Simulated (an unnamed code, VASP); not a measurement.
## One calculation of ZnAu, two programs

INCAR

```
ALGO = Normal
EDIFF = 1E-7
EDIFFG = -0.002
ENCUT = 500
GGA = PS
GGA_COMPAT = False
IBRION = 2
ISIF = 3
ISMEAR = -1
LASPH = True
LCHARG = False
LREAL = False
LWAVE = False
NELM = 120
NELMIN = 4
NSW = 100
PREC = Accurate
SIGMA = 0.08
```

Contents of KPOINTS:

```
k-points
0
Gamma
  12 12 12
```

POSCAR

```
ZnAu
1.0
    3.1470000000      0.0000000000      0.0000000000
    0.0000000000      3.1470000000      0.0000000000
    0.0000000000      0.0000000000      3.1470000000
Zn Au
1 1
Direct
    0.5000000000      0.5000000000      0.5000000000
    0.0000000000      0.0000000000      0.0000000000
```

Input for the unnamed code:

```yaml
crystal:
  lattice:
    - [3.147, 0.0, 0.0]
    - [0.0, 3.147, 0.0]
    - [0.0, 0.0, 3.147]
  atoms:
    - { symbol: Zn, position: [0.5, 0.5, 0.5] }
    - { symbol: Au, position: [0.0, 0.0, 0.0] }
kpoints:
  mp_grid: { grid: [12, 12, 12] }
scf:
  occupations: { method: fermi_dirac, width: 0.08 }
hamiltonian:
  xc: pbesol
  pseudopotentials: { kind: paw }
relax:
  f_tol: 0.002
  max_steps: 80
  cell: {}
output:
  forces: true
  stress: true
  write_density: true
  write_potential: true
  elf: true
  volumetric_format: npy
```

Alike in both runs: task relaxation of cell and atoms; functional PBEsol; k mesh 12 × 12 × 12; occupations fermi-dirac, width 0.08 eV; no spin polarisation.

|  | VASP | unnamed code |
| --- | --- | --- |
| version | VASP 6.6.1 | unnamed code |
| potentials or method | VASP PAW PBE potentials, release 64 (Zn, Au) | PAW with the unnamed code's default frozen-core files, scalar-relativistic |
| plane-wave cutoff (eV) | 500 | 420 |
| valence electrons in the cell | 23 | 31 |

The unnamed code gave:

- relaxed volume (Å³/atom): 15.31
- relaxed length of the cell vector where the two differ most in proportion (Å): 3.129

**Question.** Estimate VASP's values.

**Answer.** Relaxed volume (Å³/atom): 15.33; relaxed length of the cell vector where the two differ most in proportion (Å): 3.130.

VASP's potentials were made for PBE, not for PBEsol. VASP's potentials hold 23 valence electrons a cell and the unnamed code's 31, so a difference there can come from the potentials and not from the codes.

Neither program's run includes spin-orbit coupling.

How long it took:

|  | unnamed code | VASP |
| --- | --- | --- |
| wall time | 12 s | not given |
| run on | 1 thread | 1 core |
| processor | Intel Xeon Platinum 8488C (Sapphire Rapids) | Intel Xeon 8481C |
| launch command | `dft run input.yaml --threads 1 --pin off --max-ram 3072MiB --backend cpu --events-out ev --progress --plain --runs-dir out` | `mpirun -np 1 vasp_std > vasp.out` |

Each time is that of a single run on a host shared with other jobs, which can slow it. The unnamed code's time covers its whole relaxation, of 5 steps. The unnamed code was a development build.
